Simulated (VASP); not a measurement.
# AcS2 (Fm-3m) in VASP: further runs

Runs on AcS2. Level: PBEsol. Tasks: single point.

Everything below comes from runs of VASP 6.6.1. Logs are shortened: lines on timing, memory, paths and dates and some standing lists are left out, and cuts for length are marked.

## (1) The cell of the first run

Symmetry: Fm-3m, No. 225, cubic system. Conventional cell: a = 7.294 Å, b = 7.294 Å, c = 7.294 Å, α = 90.00°, β = 90.00°, γ = 90.00°. Ac (site symmetry m-3m) has 8 S at 3.16 Å within 4.2 Å. S (site symmetry -43m) has 4 Ac at 3.16 Å and 6 S at 3.65 Å within 4.2 Å.

## (2) Single point, PBEsol (32.34 Å³/atom)

INCAR reads:

```
  ALGO = Normal
  EDIFF = 1E-6
  ENCUT = 500
  GGA = PS
  GGA_COMPAT = False
  ISIF = 2
  ISMEAR = 0
  LASPH = True
  LCHARG = False
  LMAXMIX = 6
  LREAL = False
  LWAVE = False
  NBANDS = 18
  NELM = 200
  PREC = Accurate
  SIGMA = 0.05
```

KPOINTS reads:

```
k-points
0
Gamma
  4 4 4
```

POSCAR reads:

```
AcS2
1.0
    0.0000000000      3.6470747797      3.6470747797
    3.6470747797      0.0000000000      3.6470747797
    3.6470747797      3.6470747797      0.0000000000
Ac S
1 2
Direct
    0.0000000000      0.0000000000      0.0000000000
    0.2500000000      0.2500000000      0.2500000000
    0.7500000000      0.7500000000      0.7500000000
```

Potentials or basis: VASP PAW PBE potentials, release 64 (Ac, S).

On the command line:

```sh
> cat potpaw_PBE.64/Ac/POTCAR potpaw_PBE.64/S/POTCAR > POTCAR
> mpirun -np 1 vasp_std > vasp.out
```

OUTCAR:

```text
EDIFF = 1E-6
   ENCUT = 500
   GGA = PS
   ISIF = 2
   ISMEAR = 0
   LASPH = True
   LREAL = False
   NELM = 200
   PREC = Accurate

 ion  position               nearest neighbor table
   1  0.000  0.000  0.000-   3 3.16   3 3.16   3 3.16   2 3.16   3 3.16   2 3.16   2 3.16   2 3.16

   2  0.250  0.250  0.250-   1 3.16   1 3.16   1 3.16   1 3.16
   3  0.750  0.750  0.750-   1 3.16   1 3.16   1 3.16   1 3.16

  LATTYP: Found a face centered cubic cell.
 ALAT       =     7.2941495594

  Lattice vectors:

 A1 = (   0.0000000000,   3.6470747797,   3.6470747797)
 A2 = (   3.6470747797,   0.0000000000,   3.6470747797)
 A3 = (   3.6470747797,   3.6470747797,   0.0000000000)

Analysis of symmetry for initial positions (statically):
=====================================================================
 Subroutine PRICEL returns:
 Original cell was already a primitive cell.

 Routine SETGRP: Setting up the symmetry group for a
 face centered cubic supercell.

 Subroutine GETGRP returns: Found 48 space group operations
 (whereof 48 operations were pure point group operations)
 out of a pool of 48 trial point group operations.

The static configuration has the point symmetry O_h .

Analysis of symmetry for dynamics (positions and initial velocities):
=====================================================================
 Subroutine PRICEL returns:
 Original cell was already a primitive cell.

 Routine SETGRP: Setting up the symmetry group for a
 face centered cubic supercell.

 Subroutine GETGRP returns: Found 48 space group operations
 (whereof 48 operations were pure point group operations)
 out of a pool of 48 trial point group operations.

The dynamic configuration has the point symmetry O_h .

 Subroutine INISYM returns: Found 48 space group operations
 (whereof 48 operations are pure point group operations),
 and found     1 'primitive' translations

----------------------------------------------------------------------------------------

                                     Primitive cell

  volume of cell :      97.0206

  direct lattice vectors                    reciprocal lattice vectors
     0.000000000  3.647074780  3.647074780    -0.137096174  0.137096174  0.137096174
     3.647074780  0.000000000  3.647074780     0.137096174 -0.137096174  0.137096174
     3.647074780  3.647074780  0.000000000     0.137096174  0.137096174 -0.137096174

  length of vectors
     5.157742616  5.157742616  5.157742616     0.237457540  0.237457540  0.237457540

  position of ions in fractional coordinates (direct lattice)
     0.000000000  0.000000000  0.000000000
     0.250000000  0.250000000  0.250000000
     0.750000000  0.750000000  0.750000000

  ion indices of the primitive-cell ions
   primitive index   ion index
                 1           1
                 2           2
                 3           3

----------------------------------------------------------------------------------------

 KPOINTS: k-points

Automatic generation of k-mesh.
 Grid dimensions read from file:
 generate k-points for:    4    4    4

 Generating k-lattice:

  Cartesian coordinates                     Fractional coordinates (reciprocal lattice)
    -0.034274044  0.034274044  0.034274044     0.250000000  0.000000000  0.000000000
     0.034274044 -0.034274044  0.034274044     0.000000000  0.250000000  0.000000000
     0.034274044  0.034274044 -0.034274044     0.000000000  0.000000000  0.250000000

  Length of vectors
     0.059364385  0.059364385  0.059364385

  Shift w.r.t. Gamma in fractional coordinates (k-lattice)
     0.000000000  0.000000000  0.000000000

 Subroutine IBZKPT returns following result:
 ===========================================

 Found      8 irreducible k-points:

 Following reciprocal coordinates:
            Coordinates               Weight
  0.000000  0.000000  0.000000      1.000000
  0.250000  0.000000  0.000000      8.000000
  0.500000  0.000000  0.000000      4.000000
  0.250000  0.250000  0.000000      6.000000
  0.500000  0.250000  0.000000     24.000000
 -0.250000  0.250000  0.000000     12.000000
  0.500000  0.500000  0.000000      3.000000
 -0.250000  0.500000  0.250000      6.000000
   k-points           NKPTS =      8   k-points in BZ     NKDIM =      8   number of bands    NBANDS=     18
   number of dos      NEDOS =    301   number of ions     NIONS =      3
   total plane-waves  NPLWV =  64000
   dimension x,y,z NGX =    40 NGY =   40 NGZ =   40
   dimension x,y,z NGXF=    80 NGYF=   80 NGZF=   80
   ions per type =               1   2
   NGX,Y,Z   is equivalent  to a cutoff of  12.89, 12.89, 12.89 a.u.
   NGXF,Y,Z  is equivalent  to a cutoff of  25.79, 25.79, 25.79 a.u.
 SYSTEM =  unknown system
   PREC   = accura    normal or accurate (medium, high low for compatibility)
   ISTART =      0    job   : 0-new  1-cont  2-samecut
   ICHARG =      2    charge: 1-file 2-atom 10-const
   ISPIN  =      1    spin polarized calculation?
   LNONCOLLINEAR =      F non collinear calculations
   LSORBIT =      F    spin-orbit coupling
   LASPH  =      T    aspherical Exc in radial PAW
   ENCUT  =  500.0 eV  36.75 Ry    6.06 a.u.   9.40  9.40  9.40*2*pi/ulx,y,z
   NELM   =    200;   NELMIN=  2; NELMDL= -5     # of ELM steps
   EDIFF  = 0.1E-05   stopping-criterion for ELM
   LREAL  =      F    real-space projection
   EDIFFG = 0.1E-04   stopping-criterion for IOM
   NSW    =      0    number of steps for IOM
   IBRION =     -1    ionic relax: 0-MD 1-quasi-New 2-CG
   NFREE  =      0    steps in history (QN), initial steepest desc. (CG)
   ISIF   =      2    stress and relaxation
   ISYM   =      2    0-nonsym 1-usesym 2-fastsym
   POTIM  = 0.5000    time-step for ionic-motion
   TEBEG  =    0.0;   TEEND  =   0.0 temperature during run
   PSTRESS=    0.0 pullay stress
   NELECT =      23.0000    total number of electrons
   NUPDOWN=      -1.0000    fix difference up-down
   EMIN   =  10.00;   EMAX   =-10.00  energy-range for DOS
[... 5 lines left out ...]
     AMIX     =   0.40;   BMIX     =  1.00
     AMIX_MAG =   1.60;   BMIX_MAG =  1.00
  volume/ion in A,a.u.               =      32.34       218.24
  Fermi-wavevector in a.u.,A,eV,Ry     =   1.013202  1.914674 13.967450  1.026579
  Thomas-Fermi vector in A             =   2.146357
   LORBIT       =      0    0 simple, 1 ext, 2 COOP (PROOUT), +10 PAW based schemes
   GGA     = PS    functional components
   LHFCALC =     F    Hartree Fock is set to
   AEXX    =    0.0000 exact exchange contribution
   IVDW    =     0    specifies the selected vdW correction
   LEPSILON=     F    determine dielectric tensor
   LRPA    =     F    only Hartree local field effects (RPA)
 non-spin polarized calculation
 Gauss-broadening in eV      SIGMA  =   0.05
  energy-cutoff  :      500.00
  volume of cell :       97.02
 maximum number of plane-waves:      2488
 NGX is ok and might be reduce to    40
   NGX = 19   NGY = 19   NGZ = 19

 number of electron      22.9999998 magnetization

 Free energy of the ion-electron system (eV)
  ---------------------------------------------------
  ext. energy  EPLUGINS =         0.00000000
  ---------------------------------------------------
  free energy    TOTEN  =       -17.62643003 eV

  energy without entropy =      -17.62049159  energy(sigma->0) =      -17.62346081

 E-fermi :   2.5984     XC(G=0):  -8.8222

 val. band max:        2.3813993311   @ k =  -0.2500   0.5000   0.2500
 cond. band min:       2.6037685081   @ k =   0.0000   0.0000   0.0000
 fundamental gap:      0.2223691770
 Fermi energy:         2.5984125541

 k-point     1 :       0.0000    0.0000    0.0000
  band No.  band energies     occupation
      1     -31.3291      2.00000
      2     -10.9951      2.00000
      3     -10.9951      2.00000
      4     -10.9951      2.00000
      5      -8.7162      2.00000
      6      -7.5879      2.00000
      7       0.1732      2.00000
      8       0.1732      2.00000
      9       0.1732      2.00000
     10       2.6038      0.87959
     11       2.6038      0.87959
     12       2.6038      0.87959
     13       6.1616      0.00000
     14       6.1616      0.00000
     15       6.6731      0.00000
     16       9.3800      0.00000
     17       9.3884      0.00000
     18       9.4044      0.00000

 k-point     2 :       0.2500    0.0000    0.0000
  band No.  band energies     occupation
      1     -31.3273      2.00000
      2     -11.2472      2.00000
      3     -11.0114      2.00000
      4     -11.0114      2.00000
      5      -8.3057      2.00000
      6      -7.7018      2.00000
      7       0.4525      2.00000
      8       0.4525      2.00000
      9       0.8440      2.00000
     10       1.7998      2.00000
     11       2.2276      2.00000
     12       2.2276      2.00000
     13       6.7079      0.00000
     14       6.7079      0.00000
     15       7.6964      0.00000
     16       8.2804      0.00000
     17       8.8726      0.00000
     18       8.8726      0.00000

 k-point     3 :       0.5000    0.0000    0.0000
  band No.  band energies     occupation
      1     -31.3255      2.00000
      2     -11.4399      2.00000
      3     -11.0276      2.00000
      4     -11.0276      2.00000
      5      -8.2197      2.00000
      6      -7.4991      2.00000
      7       0.7857      2.00000
      8       0.7857      2.00000
      9       1.1359      2.00000
     10       1.5233      2.00000
     11       1.9072      2.00000
     12       1.9072      2.00000
     13       6.8357      0.00000
     14       6.8357      0.00000
     15       7.7179      0.00000
     16       8.0530      0.00000
     17       8.9500      0.00000
     18       8.9500      0.00000

 k-point     4 :       0.2500    0.2500    0.0000
  band No.  band energies     occupation
      1     -31.3267      2.00000
      2     -11.2917      2.00000
      3     -11.0344      2.00000
      4     -11.0344      2.00000
      5      -8.0874      2.00000
      6      -7.8189      2.00000
      7       0.5206      2.00000
      8       0.5206      2.00000
      9       0.8058      2.00000
     10       1.2772      2.00000
     11       2.6299      0.37240
     12       2.6299      0.37240
     13       6.3987      0.00000
     14       6.6390      0.00000
     15       8.3249      0.00000
     16       8.4249      0.00000
     17       8.4249      0.00000
     18       9.0919      0.00000

 k-point     5 :       0.5000    0.2500    0.0000
  band No.  band energies     occupation
      1     -31.3249      2.00000
      2     -11.3990      2.00000
      3     -11.1526      2.00000
      4     -11.0505      2.00000
      5      -7.9368      2.00000
      6      -7.6493      2.00000
      7       0.1708      2.00000
      8       0.8031      2.00000
      9       0.9472      2.00000
     10       2.0824      2.00000
     11       2.2242      2.00000
     12       2.3453      2.00000
     13       6.4772      0.00000
     14       7.1594      0.00000
     15       7.8811      0.00000
     16       8.1936      0.00000
     17       8.5888      0.00000
     18       9.0208      0.00000

 k-point     6 :      -0.2500    0.2500    0.0000
  band No.  band energies     occupation
      1     -31.3255      2.00000
      2     -11.3241      2.00000
      3     -11.1774      2.00000
      4     -11.0277      2.00000
      5      -7.9214      2.00000
      6      -7.7676      2.00000
      7       0.4519      2.00000
      8       0.8366      2.00000
      9       1.0336      2.00000
     10       1.5448      2.00000
     11       1.7665      2.00000
     12       2.6615      0.07427
     13       6.4873      0.00000
     14       7.2214      0.00000
     15       7.6623      0.00000
     16       8.5593      0.00000
     17       8.8576      0.00000
     18       8.9838      0.00000

 k-point     7 :       0.5000    0.5000    0.0000
  band No.  band energies     occupation
      1     -31.3243      2.00000
      2     -11.5099      2.00000
      3     -11.0732      2.00000
      4     -11.0732      2.00000
      5      -8.0238      2.00000
      6      -7.4741      2.00000
      7      -0.4179      2.00000
      8       1.1041      2.00000
      9       1.1041      2.00000
     10       2.2925      2.00000
     11       2.2925      2.00000
     12       2.8459      0.00000
     13       5.8690      0.00000
     14       7.6317      0.00000
     15       7.7167      0.00000
     16       8.0657      0.00000
     17       8.7091      0.00000
     18       8.8762      0.00000

 k-point     8 :      -0.2500    0.5000    0.2500
  band No.  band energies     occupation
      1     -31.3243      2.00000
      2     -11.3093      2.00000
      3     -11.3093      2.00000
      4     -11.0742      2.00000
      5      -7.7291      2.00000
      6      -7.7291      2.00000
      7      -0.0413      2.00000
      8       0.5414      2.00000
      9       1.6207      2.00000
     10       1.6207      2.00000
     11       2.3814      2.00000
     12       2.7301      0.00020
     13       6.7357      0.00000
     14       7.1220      0.00000
     15       7.8043      0.00000
     16       7.8043      0.00000
     17       8.8238      0.00000
     18       8.8249      0.00000

------------------------ aborting loop because EDIFF is reached ----------------------------------------

  FORCE on cell =-STRESS in cart. coord.  units (eV):
  Direction    XX          YY          ZZ          XY          YZ          ZX
  --------------------------------------------------------------------------------------
  -------------------------------------------------------------------------------------
  Total       -4.1681396     -4.1681396     -4.1681396     -0.0000000     -0.0000000     -0.0000000
  in kB      -68.8317538    -68.8317538    -68.8317538     -0.0000000     -0.0000000     -0.0000000
  external PRESSURE =     -68.8317538 kB  Pullay stress =       0.0000000 kB

 VOLUME and BASIS-vectors are now :
 -----------------------------------------------------------------------------
  energy-cutoff  :      500.00
  volume of cell :       97.02
      direct lattice vectors                 reciprocal lattice vectors
     0.000000000  3.647074780  3.647074780    -0.137096174  0.137096174  0.137096174
     3.647074780  0.000000000  3.647074780     0.137096174 -0.137096174  0.137096174
     3.647074780  3.647074780  0.000000000     0.137096174  0.137096174 -0.137096174

 POSITION                                       TOTAL-FORCE (eV/Angst)
 -----------------------------------------------------------------------------------
      0.00000      0.00000      0.00000         0.000000     -0.000000     -0.000000
      1.82354      1.82354      1.82354         0.000000     -0.000000     -0.000000
      5.47061      5.47061      5.47061        -0.000000      0.000000      0.000000
 -----------------------------------------------------------------------------------
    total drift:                               -0.000000     -0.000000      0.000000

  FREE ENERGIE OF THE ION-ELECTRON SYSTEM (eV)
  ---------------------------------------------------
  free  energy   TOTEN  =       -17.6264300307 eV

  energy  without entropy=      -17.6204915865  energy(sigma->0) =      -17.62346081
```

Run time: 37 s. Hardware: 1 thread of Intel Xeon 8259CL, shared host; peak memory 0.24 GiB.

What came out:

```
Free energy            : -17.6264 eV
Pressure               : -6.9 GPa
Band gap on the k mesh : zero (an odd number of electrons rules out a gap without spin polarisation)
```

Caveat: the k points lie up to 0.37 Å⁻¹ apart, too coarse for converged energies and pressures of a metal; the PAW data sets were made with another functional, which shifts forces and pressure a little; spin-orbit coupling is left out, which moves the levels of the heavy elements; an odd number of electrons without spin polarisation forces a metal; a magnetic or distorted state may lie lower.

(Continued in part 2 of 2.)

The gap in the log of VASP goes by the Fermi energy; the results here count the filled bands.